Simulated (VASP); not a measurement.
# Bi (Im-3m) in VASP: a series of runs

Runs on Bi. Level: PBEsol. Tasks: single point, relaxation of cell and atoms.

Program: VASP 6.6.1. These are calculated values, not measurements. Logs are shortened: lines on timing, memory, paths and dates and some standing lists are left out, and cuts for length are marked.

## Step 1: The cell of the first run

It takes space group Im-3m (No. 229, cubic). Conventional cell: a = 3.929 Å, b = 3.929 Å, c = 3.929 Å, α = 90.00°, β = 90.00°, γ = 90.00°. Within 4.5 Å of Bi (site symmetry m-3m) lie 14 Bi at 3.40 to 3.93 Å.

This isn't the form of Bi at room conditions, which is rhombohedral.

## Step 2: Single point, PBEsol

INCAR reads:

```
SYSTEM = Bi
PREC = Accurate
ENCUT = 500
EDIFF = 1E-6
ISMEAR = 0
SIGMA = 0.1
LREAL = .False.
LASPH = .True.
NELM = 120
ALGO = Normal
ISIF = 2
LWAVE = .False.
LCHARG = .False.
GGA = PS
NBANDS = 14
GGA_COMPAT = .False.
```

KPOINTS reads:

```
regular mesh
0
Gamma
  10 10 10
  0 0 0
```

POSCAR reads:

```
Bi
1.0
   -1.9644889799      1.9644889799      1.9644889799
    1.9644889799     -1.9644889799      1.9644889799
    1.9644889799      1.9644889799     -1.9644889799
Bi
1
Direct
    0.0000000000      0.0000000000      0.0000000000
```

Potentials or basis: VASP PAW PBE potentials, release 64 (Bi_d).

The run is started by

```bash
> cat potpaw_PBE.64/Bi_d/POTCAR > POTCAR
> mpirun -np 1 vasp_std > vasp.out
```

OUTCAR:

```text
SYSTEM = Bi
   PREC = Accurate
   ENCUT = 500
   EDIFF = 1E-6
   ISMEAR = 0
   LREAL = .False.
   LASPH = .True.
   NELM = 120
   ISIF = 2
   GGA = PS

 ion  position               nearest neighbor table
   1  0.000  0.000  0.000-

  LATTYP: Found a body centered cubic cell.
 ALAT       =     3.9289779598

  Lattice vectors:

 A1 = (  -1.9644889799,   1.9644889799,   1.9644889799)
 A2 = (   1.9644889799,  -1.9644889799,   1.9644889799)
 A3 = (   1.9644889799,   1.9644889799,  -1.9644889799)

Analysis of symmetry for initial positions (statically):
=====================================================================
 Subroutine PRICEL returns:
 Original cell was already a primitive cell.

 Routine SETGRP: Setting up the symmetry group for a
 body centered cubic supercell.

 Subroutine GETGRP returns: Found 48 space group operations
 (whereof 48 operations were pure point group operations)
 out of a pool of 48 trial point group operations.

The static configuration has the point symmetry O_h .

Analysis of symmetry for dynamics (positions and initial velocities):
=====================================================================
 Subroutine PRICEL returns:
 Original cell was already a primitive cell.

 Routine SETGRP: Setting up the symmetry group for a
 body centered cubic supercell.

 Subroutine GETGRP returns: Found 48 space group operations
 (whereof 48 operations were pure point group operations)
 out of a pool of 48 trial point group operations.

The dynamic configuration has the point symmetry O_h .

 Subroutine INISYM returns: Found 48 space group operations
 (whereof 48 operations are pure point group operations),
 and found     1 'primitive' translations

----------------------------------------------------------------------------------------

                                     Primitive cell

  volume of cell :      30.3256

  direct lattice vectors                    reciprocal lattice vectors
    -1.964488980  1.964488980  1.964488980     0.000000000  0.254519117  0.254519117
     1.964488980 -1.964488980  1.964488980     0.254519117  0.000000000  0.254519117
     1.964488980  1.964488980 -1.964488980     0.254519117  0.254519117  0.000000000

  length of vectors
     3.402594724  3.402594724  3.402594724     0.359944387  0.359944387  0.359944387

  position of ions in fractional coordinates (direct lattice)
     0.000000000  0.000000000  0.000000000

  ion indices of the primitive-cell ions
   primitive index   ion index
                 1           1

----------------------------------------------------------------------------------------

 KPOINTS: regular mesh

Automatic generation of k-mesh.
 Grid dimensions read from file:
 generate k-points for:   10   10   10

 Generating k-lattice:

  Cartesian coordinates                     Fractional coordinates (reciprocal lattice)
     0.000000000  0.025451912  0.025451912     0.100000000  0.000000000  0.000000000
     0.025451912  0.000000000  0.025451912     0.000000000  0.100000000  0.000000000
     0.025451912  0.025451912  0.000000000     0.000000000  0.000000000  0.100000000

  Length of vectors
     0.035994439  0.035994439  0.035994439

  Shift w.r.t. Gamma in fractional coordinates (k-lattice)
     0.000000000  0.000000000  0.000000000

 Subroutine IBZKPT returns following result:
 ===========================================

 Found     47 irreducible k-points:

 Following reciprocal coordinates:
            Coordinates               Weight
  0.000000  0.000000  0.000000      1.000000
  0.100000  0.000000  0.000000     12.000000
  0.200000  0.000000  0.000000     12.000000
  0.300000  0.000000  0.000000     12.000000
  0.400000  0.000000  0.000000     12.000000
  0.500000  0.000000  0.000000      6.000000
[... 16 lines left out ...]
  0.300000  0.300000  0.100000      8.000000
 -0.300000  0.300000  0.100000     24.000000
 [... further k-points ...]
   k-points           NKPTS =     47   k-points in BZ     NKDIM =     47   number of bands    NBANDS=     14
   number of dos      NEDOS =    301   number of ions     NIONS =      1
   total plane-waves  NPLWV =  21952
   dimension x,y,z NGX =    28 NGY =   28 NGZ =   28
   dimension x,y,z NGXF=    56 NGYF=   56 NGZF=   56
   ions per type =               1
   NGX,Y,Z   is equivalent  to a cutoff of  13.68, 13.68, 13.68 a.u.
   NGXF,Y,Z  is equivalent  to a cutoff of  27.36, 27.36, 27.36 a.u.
 SYSTEM =  Bi
   PREC   = accura    normal or accurate (medium, high low for compatibility)
   ISTART =      0    job   : 0-new  1-cont  2-samecut
   ICHARG =      2    charge: 1-file 2-atom 10-const
   ISPIN  =      1    spin polarized calculation?
   LNONCOLLINEAR =      F non collinear calculations
   LSORBIT =      F    spin-orbit coupling
   LASPH  =      T    aspherical Exc in radial PAW
   ENCUT  =  500.0 eV  36.75 Ry    6.06 a.u.   6.20  6.20  6.20*2*pi/ulx,y,z
   NELM   =    120;   NELMIN=  2; NELMDL= -5     # of ELM steps
   EDIFF  = 0.1E-05   stopping-criterion for ELM
   LREAL  =      F    real-space projection
   EDIFFG = 0.1E-04   stopping-criterion for IOM
   NSW    =      0    number of steps for IOM
   IBRION =     -1    ionic relax: 0-MD 1-quasi-New 2-CG
   NFREE  =      0    steps in history (QN), initial steepest desc. (CG)
   ISIF   =      2    stress and relaxation
   ISYM   =      2    0-nonsym 1-usesym 2-fastsym
   POTIM  = 0.5000    time-step for ionic-motion
   TEBEG  =    0.0;   TEEND  =   0.0 temperature during run
   PSTRESS=    0.0 pullay stress
   NELECT =      15.0000    total number of electrons
   NUPDOWN=      -1.0000    fix difference up-down
   EMIN   =  10.00;   EMAX   =-10.00  energy-range for DOS
   EFERMI =   0.00;   METHOD = LEGACY
   ISMEAR =     0;   SIGMA  =   0.10  broadening in eV -4-tet -1-fermi 0-gaus
   EFERMI_NEDOS =   21; number of points for ismear=-14 and -15
   IALGO  =     38    algorithm
   IMIX   =      4    mixing-type and parameters
     AMIX     =   0.40;   BMIX     =  1.00
     AMIX_MAG =   1.60;   BMIX_MAG =  1.00
  volume/ion in A,a.u.               =      30.33       204.65
  Fermi-wavevector in a.u.,A,eV,Ry     =   1.294700  2.446627 22.806723  1.676247
  Thomas-Fermi vector in A             =   2.426266
   LORBIT       =      0    0 simple, 1 ext, 2 COOP (PROOUT), +10 PAW based schemes
   GGA     = PS    functional components
   LHFCALC =     F    Hartree Fock is set to
   AEXX    =    0.0000 exact exchange contribution
   IVDW    =     0    specifies the selected vdW correction
   LEPSILON=     F    determine dielectric tensor
   LRPA    =     F    only Hartree local field effects (RPA)
 non-spin polarized calculation
 Gauss-broadening in eV      SIGMA  =   0.10
  energy-cutoff  :      500.00
  volume of cell :       30.33
 maximum number of plane-waves:       784
 NGX is ok and might be reduce to    28
   NGX = 13   NGY = 13   NGZ = 13

 number of electron      14.9999996 magnetization

 Free energy of the ion-electron system (eV)
  ---------------------------------------------------
  ext. energy  EPLUGINS =         0.00000000
  ---------------------------------------------------
  free energy    TOTEN  =        -4.22821787 eV

  energy without entropy =       -4.22451913  energy(sigma->0) =       -4.22636850

 E-fermi :   8.0833     XC(G=0): -10.5616

 val. band max:        8.0053669621   @ k =  -0.4000   0.5000   0.3000
 cond. band min:       8.0856531477   @ k =   0.5000   0.5000   0.2000
 fundamental gap:      0.0802861856
 Fermi energy:         8.0832894895

 k-point     1 :       0.0000    0.0000    0.0000
  band No.  band energies     occupation
      1     -14.8912      2.00000
      2     -14.8912      2.00000
      3     -14.8912      2.00000
      4     -14.7502      2.00000
      5     -14.7502      2.00000
      6      -5.6398      2.00000
      7      13.3795      0.00000
      8      13.3795      0.00000
      9      13.3795      0.00000
     10      17.5121      0.00000
     11      18.5542      0.00000
     12      18.5542      0.00000
     13      18.5542      0.00000
     14      19.9323      0.00000

 k-point     2 :       0.1000    0.0000    0.0000
  band No.  band energies     occupation
      1     -14.8955      2.00000
      2     -14.8842      2.00000
      3     -14.8695      2.00000
      4     -14.7550      2.00000
      5     -14.7509      2.00000
      6      -5.4517      2.00000
      7      11.6187      0.00000
      8      12.8214      0.00000
      9      13.2009      0.00000
     10      17.1175      0.00000
     11      17.7970      0.00000
     12      18.3315      0.00000
     13      18.8482      0.00000
     14      20.7312      0.00000

 k-point     3 :       0.2000    0.0000    0.0000
  band No.  band energies     occupation
      1     -14.9065      2.00000
      2     -14.8690      2.00000
      3     -14.8124      2.00000
      4     -14.7652      2.00000
      5     -14.7530      2.00000
      6      -4.8965      2.00000
      7       8.7357      0.00000
      8      11.7006      0.00000
      9      12.7251      0.00000
     10      15.7417      0.00000
     11      16.8909      0.00000
     12      18.4062      0.00000
     13      19.9991      0.00000
     14      22.5129      0.00000
[... 324 lines left out ...]
 k-point    23 :       0.3000    0.3000    0.1000
  band No.  band energies     occupation
      1     -14.8871      2.00000
      2     -14.7876      2.00000
      3     -14.7876      2.00000
      4     -14.7501      2.00000
      5     -14.7501      2.00000
      6      -1.9461      2.00000
      7       4.8681      2.00000
      8       4.8681      2.00000
      9       8.3928      0.00001
     10      19.5329      0.00000
     11      21.0962      0.00000
     12      21.0962      0.00000
     13      24.1841      0.00000
     14      24.5014      0.00000

 k-point    24 :      -0.3000    0.3000    0.1000
  band No.  band energies     occupation
      1     -14.8972      2.00000
      2     -14.8489      2.00000
      3     -14.7823      2.00000
      4     -14.7598      2.00000
      5     -14.7434      2.00000
      6      -3.8455      2.00000
      7       6.1166      2.00000
      8      10.0828      0.00000
      9      11.1412      0.00000
     10      15.5718      0.00000
     11      17.0751      0.00000
     12      17.2357      0.00000
     13      22.4589      0.00000
     14      23.4207      0.00000

 [... further k-points ...]

------------------------ aborting loop because EDIFF is reached ----------------------------------------

  FORCE on cell =-STRESS in cart. coord.  units (eV):
  Direction    XX          YY          ZZ          XY          YZ          ZX
  --------------------------------------------------------------------------------------
  -------------------------------------------------------------------------------------
  Total       -0.0903045     -0.0903045     -0.0903045      0.0000000      0.0000000      0.0000000
  in kB       -4.7710199     -4.7710199     -4.7710199      0.0000000      0.0000000      0.0000000
  external PRESSURE =      -4.7710199 kB  Pullay stress =       0.0000000 kB

 VOLUME and BASIS-vectors are now :
 -----------------------------------------------------------------------------
  energy-cutoff  :      500.00
  volume of cell :       30.33
      direct lattice vectors                 reciprocal lattice vectors
    -1.964488980  1.964488980  1.964488980     0.000000000  0.254519117  0.254519117
     1.964488980 -1.964488980  1.964488980     0.254519117  0.000000000  0.254519117
     1.964488980  1.964488980 -1.964488980     0.254519117  0.254519117  0.000000000

 POSITION                                       TOTAL-FORCE (eV/Angst)
 -----------------------------------------------------------------------------------
      0.00000      0.00000      0.00000         0.000000      0.000000      0.000000
 -----------------------------------------------------------------------------------
    total drift:                               -0.000000     -0.000000     -0.000000

  FREE ENERGIE OF THE ION-ELECTRON SYSTEM (eV)
  ---------------------------------------------------
  free  energy   TOTEN  =        -4.2282178669 eV

  energy  without entropy=       -4.2245191266  energy(sigma->0) =       -4.22636850
```

Wall time 23 s (1 thread of Intel Xeon 8481C, shared host); peak memory 0.16 GiB.

Results:

- Free energy: -4.2282 eV
- Pressure: -0.5 GPa
- Band gap on the k mesh: zero (an odd number of electrons rules out a gap without spin polarisation)

Levels at points of the mesh, in eV from the Fermi level:
```tsv
k point	band 5	band 6	band 7	band 8	band 9	band 10
(0.00, 0.00, 0.00)	-22.83	-13.72	5.30	5.30	5.30	9.43
(0.50, 0.00, 0.00)	-22.74	-10.52	-5.24	1.61	3.51	6.04
(0.50, 0.50, 0.50)	-22.76	-8.30	-1.87	-1.87	-1.87	3.48
```

Caveat: the PAW data sets were made with another functional, which shifts forces and pressure a little; spin-orbit coupling is left out, which moves the levels of the heavy elements.

## Step 3: Relaxation of cell and atoms, PBEsol

This run uses another cell than the first one, of 13.65 Å³/atom.

INCAR reads:

```
SYSTEM = Bi
ALGO     = Normal         ! electronic algorithm
EDIFF    = 1E-7           ! SCF threshold, eV
EDIFFG   = -0.05          ! ionic threshold
ENCUT    = 500            ! plane-wave cutoff, eV
GGA      = PS             ! functional
GGA_COMPAT= .False.      
IBRION   = 2              ! ionic algorithm
ISIF     = 3              ! what is computed and relaxed
ISMEAR   = 0              ! smearing method
LASPH    = .True.         ! aspherical terms in the spheres
LCHARG   = .False.        ! write CHGCAR
LREAL    = .False.        ! projectors in reciprocal space
LWAVE    = .False.        ! write WAVECAR
NELM     = 120            ! most SCF steps
NELMIN   = 4            
NSW      = 80             ! ionic steps
PREC     = Accurate       ! precision mode
SIGMA    = 0.1            ! smearing width, eV
```

KPOINTS reads:

```
k-points
0
Gamma
  10 10 10
  0 0 0
```

POSCAR reads:

```
Bi
1.0
   -1.5053526707      1.5053526707      1.5053526707
    1.5053526707     -1.5053526707      1.5053526707
    1.5053526707      1.5053526707     -1.5053526707
Bi
1
Direct
    0.0000000000      0.0000000000      0.0000000000
```

Potentials or basis: VASP PAW PBE potentials, release 64 (Bi_d).

The run is started by

```bash
> cat potpaw_PBE.64/Bi_d/POTCAR > POTCAR
> mpirun -np 1 vasp_std > vasp.out
```

It took 1.9 min on 1 thread of Intel Xeon 8481C, shared host; peak memory 0.13 GiB.

Results (log left out):

```
Free energy                           : -4.1797 eV
Relaxed volume                        : 29.77 Å³/atom
Relaxed cell                          : a = 3.382 Å, b = 3.382 Å, c = 3.382 Å, α = 109.47°, β = 109.47°, γ = 109.47°
Space group after relaxing (to 0.1 Å) : Im-3m (No. 229)
Pressure after relaxing               : 0.2 GPa
Band gap on the k mesh                : zero (an odd number of electrons rules out a gap without spin polarisation)
```

Final structure:
```xyz
1
Lattice="-1.9523 1.9523 1.9523 1.9523 -1.9523 1.9523 1.9523 1.9523 -1.9523" Properties=species:S:1:pos:R:3 pbc="T T T"
Bi   -1.9523    1.9523    1.9523
```

Levels at points of the mesh, in eV from the Fermi level:
```csv
k point,band 4,band 5,band 6,band 7,band 8,band 9,band 10,band 11
"(0.00, 0.00, 0.00)",-22.81,-22.81,-13.86,5.43,5.43,5.43,9.68,11.98
"(0.50, 0.00, 0.00)",-22.82,-22.72,-10.55,-5.36,1.65,3.56,6.11,7.68
"(0.50, 0.50, 0.50)",-22.74,-22.74,-8.24,-1.92,-1.92,-1.92,3.47,3.47
```

Caveat: the volume moved by over 15 % at a fixed basis, so the end points are rough; the PAW data sets were made with another functional, which shifts forces and pressure a little; spin-orbit coupling is left out, which moves the levels of the heavy elements.

The gap in the log of VASP goes by the Fermi energy; the results here count the filled bands.